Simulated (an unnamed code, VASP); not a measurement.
One calculation of SnH7, two programs

The input INCAR:

```
SYSTEM = SnH7
PREC = Accurate ; ENCUT = 600
EDIFF = 1E-6 ; ISMEAR = 0
SIGMA = 0.1 ; LREAL = .False.
LASPH = .True. ; NELM = 80
ALGO = Normal ; ISIF = 3
LWAVE = .False. ; LCHARG = .False.
GGA = PE ; IBRION = 2
NSW = 90 ; EDIFFG = -0.04
```

Contents of KPOINTS:

```
regular mesh
0
Gamma
  4 4 4
  0 0 0
```

Contents of POSCAR:

```
SnH7
1.0
    0.0000000000      3.4877449700      3.4877449700
    3.4877449700      0.0000000000      3.4877449700
    3.4877449700      3.4877449700      0.0000000000
Sn H
1 7
Direct
    0.2500000000      0.2500000000      0.2500000000
    0.6088217900      0.3911782100      0.3911782100
    0.3911782100      0.6088217900      0.6088217900
    0.3911782100      0.6088217900      0.3911782100
    0.6088217900      0.3911782100      0.6088217900
    0.3911782100      0.3911782100      0.6088217900
    0.6088217900      0.6088217900      0.3911782100
    0.7500000000      0.7500000000      0.7500000000
```

Input for the unnamed code:

```yaml
crystal:
  lattice:
    - [0.0, 3.48774497, 3.48774497]
    - [3.48774497, 0.0, 3.48774497]
    - [3.48774497, 3.48774497, 0.0]
  atoms:
    - { symbol: Sn, position: [0.25, 0.25, 0.25] }
    - { symbol: H, position: [0.60882179, 0.39117821, 0.39117821] }
    - { symbol: H, position: [0.39117821, 0.60882179, 0.60882179] }
    - { symbol: H, position: [0.39117821, 0.60882179, 0.39117821] }
    - { symbol: H, position: [0.60882179, 0.39117821, 0.60882179] }
    - { symbol: H, position: [0.39117821, 0.39117821, 0.60882179] }
    - { symbol: H, position: [0.60882179, 0.60882179, 0.39117821] }
    - { symbol: H, position: [0.75, 0.75, 0.75] }
basis:
  ecutwfc: 420
kpoints:
  mp_grid: { grid: [4, 4, 4] }
hamiltonian:
  xc: pbe
scf:
  occupations: { method: gaussian, width: 0.1 }
  lower_state_search: "off"
output:
  forces: true
  stress: true
  eigenvalues: true
relax:
  adjacent_minimum: "off"
  f_tol: 0.04
  max_steps: 70
  cell: { stress_tol: 0.4 }
```

Alike in both runs: task relaxation of cell and atoms; functional PBE; k mesh 4 × 4 × 4; occupations gaussian, width 0.1 eV; no spin polarisation.

|  | VASP | unnamed code |
| --- | --- | --- |
| version | VASP 6.6.1 | unnamed code |
| potentials or method | VASP PAW PBE potentials, release 64 (Sn_d, H), cutoff 600 eV | scalar-relativistic, plane waves, PAW |
| valence electrons in the cell | 21 | 21 |

|  | VASP | unnamed code | unnamed code less VASP |
| --- | --- | --- | --- |
| gap on the k mesh at the Fermi level, each at its own relaxed structure (eV) | none | none | - |
| relaxed volume (Å³/atom) | 8.28 | 8.40 | +0.113 |
| relaxed length of the cell vector where the two differ most in proportion (Å) | 4.542 | 4.563 | +0.0205 |

A gap of «none» marks a metal or a gap that the smearing closes.

The k mesh is coarse, so the values compare programs but aren't converged. Noted on VASP's run: the volume moved by over 15 %.

Run times:

|  | unnamed code | VASP |
| --- | --- | --- |
| wall time | 7.8 s | not given |
| run on | 1 thread | 1 core |
| processor | Arm Neoverse V2 | Intel Xeon 8259CL |
| launch command | `dft run input.yaml --threads 1 --pin off --max-ram 2048MiB --backend cpu --events-out ev --progress --plain --runs-dir out` | `mpirun -np 1 vasp_std > vasp.out` |

Each time is that of a single run on a shared host, so it is rough. The unnamed code's time covers its whole relaxation, of 6 steps. The unnamed code was a development build. These times show the scale of the cost.
